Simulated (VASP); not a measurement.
Set up this calculation in VASP 6.6.1, as the native input.

| Item | Value |
| --- | --- |
| Task | single point |
| Functional | PBE |
| Potentials or basis | VASP PAW PBE potentials, release 64 (Ag) |
| Cutoff | 520 eV |
| k mesh | 3 × 3 × 1 |
| Occupations | gaussian, width 0.1 eV |
| Spin | no spin polarisation |
| Dipole correction | no |
| Further INCAR settings | LREAL = Auto; ALGO = Normal; EDIFF = 1e-06; NBANDS = 174 |

The structure of Ag lies in POSCAR:

```
Ag
1.0
    8.8034794258      0.0000000000      0.0000000000
    0.0000000000      8.8034794258      0.0000000000
    0.0000000000      0.0000000000     16.1500000000
Ag
28
Direct
    0.0000000000      0.0000000000      0.3715170279
    0.3333333172      0.0000000000      0.3715170279
    0.6666666344      0.0000000000      0.3715170279
    0.0000000000      0.3333333172      0.3715170279
    0.3333333172      0.3333333172      0.3715170279
    0.6666666344      0.3333333172      0.3715170279
    0.0000000000      0.6666666344      0.3715170279
    0.3333333172      0.6666666344      0.3715170279
    0.6666666344      0.6666666344      0.3715170279
    0.1648829888      0.1666676241      0.4963596285
    0.4984142960      0.1666677377      0.4965640248
    0.8287512979      0.1666669426      0.4990460681
    0.1655086506      0.4991692247      0.4961064396
    0.4999063197      0.4983237636      0.4967655728
    0.8307592540      0.4981241834      0.4983214241
    0.1655109224      0.8341675654      0.4961081734
    0.4999068876      0.8350121179      0.4967663777
    0.8307614122      0.8352069272      0.4983203715
   -0.0038446162      0.0010686684      0.6235987616
    0.3258437785     -0.0066504387      0.6218738080
    0.6580273230      0.0023814448      0.6286270588
   -0.0038484784      0.3322640809      0.6235996285
    0.3258367358      0.3399953422      0.6218711455
    0.6580175542      0.3309483511      0.6286308978
    0.0004859442      0.6666656121      0.6211292260
    0.3336401277      0.6666709509      0.6220493498
    0.6649665112      0.6666652713      0.6222974613
    0.4180810589      0.1666885250      0.7500717028
```

The input as run:

INCAR

```
SYSTEM = Ag
PREC = Accurate ; ENCUT = 520
EDIFF = 1E-6 ; ISMEAR = 0
SIGMA = 0.1 ; LREAL = Auto
LASPH = .TRUE. ; NELM = 80
ALGO = Normal ; ISIF = 2
LWAVE = .FALSE. ; LCHARG = .TRUE.
GGA = PE ; LELF = .TRUE.
LVHAR = .TRUE. ; NBANDS = 174
LUSENCCL = .FALSE.
```

KPOINTS

```
regular mesh
0
G
  3 3 1
  0 0 0
```

Potentials or basis: VASP PAW PBE potentials, release 64 (Ag).

Command:

```sh
$ cat potpaw_PBE.64/Ag/POTCAR > POTCAR
$ mpirun -np 1 vasp_std > vasp.out
```

Results of the run:

The largest force is 0.479 eV/Å and the band gap on the k mesh is zero (bands 154 and 155 overlap by 1.11 eV).

Caveat: there is no dipole correction, which matters where the two faces differ.

It took 4.7 min on 1 × NVIDIA H100 80GB with 1 thread of AMD EPYC 7R13 Processor (Zen 3), with other jobs on the host, peak memory 2.1 GiB.
